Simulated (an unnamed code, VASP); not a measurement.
One calculation of Al3B2As, two programs

```
Al B As
1.0
     1.79589   -6.33919    0.00000
     1.79589    6.33919    0.00000
     0.00000    0.00000    3.75387
Al B As
3 2 1
Direct
  0.16882 0.83118 0.00000
  0.83118 0.16882 0.00000
  0.00000 0.00000 0.50000
  0.00000 0.50000 0.50000
  0.50000 0.00000 0.50000
  0.50000 0.50000 0.00000
```

Change from the starting cell: species swapped into the LaNi3Rh2 type (Cmmm, No. 65).

Alike in both runs: task relaxation of cell and atoms; functional PBE; k mesh 6 × 6 × 4; occupations gaussian, width 0.1 eV; no spin polarisation.

|  | VASP | unnamed code |
| --- | --- | --- |
| version | VASP 6.6.1 | unnamed code |
| potentials or method | VASP PAW PBE potentials, release 64 (Al, B, As) | scalar-relativistic, plane waves, PAW |
| plane-wave cutoff (eV) | 600 | 420 |
| valence electrons in the cell | 20 | 30 |

The unnamed code gave:

* gap on the k mesh at the Fermi level, each at its own relaxed structure (eV): none
* relaxed volume (Å³/atom): 14.77
* relaxed length of the cell vector where the two differ most in proportion (Å): 3.939

**Question.** Estimate VASP's values.

**Answer.** gap on the k mesh at the Fermi level, each at its own relaxed structure (eV): none; relaxed volume (Å³/atom): 14.84; relaxed length of the cell vector where the two differ most in proportion (Å): 3.948.

A gap of «none» marks a metal or a gap that the smearing closes. VASP's potentials hold 20 valence electrons a cell and the unnamed code's 30, so a difference there can come from the potentials and not from the codes.

The k mesh is coarse, so the values compare programs but aren't converged.

Cost of the runs:

- unnamed code: 56 s of wall time on 1 thread of an Arm Neoverse V1, started by `dft run input.yaml --threads 1 --pin off --max-ram 2560MiB --backend cpu --events-out ev --progress --plain --runs-dir out`.

Each run was timed once on a host shared with other jobs, which can slow it. The unnamed code's time covers its whole relaxation, of 10 steps. The unnamed code was a development build.
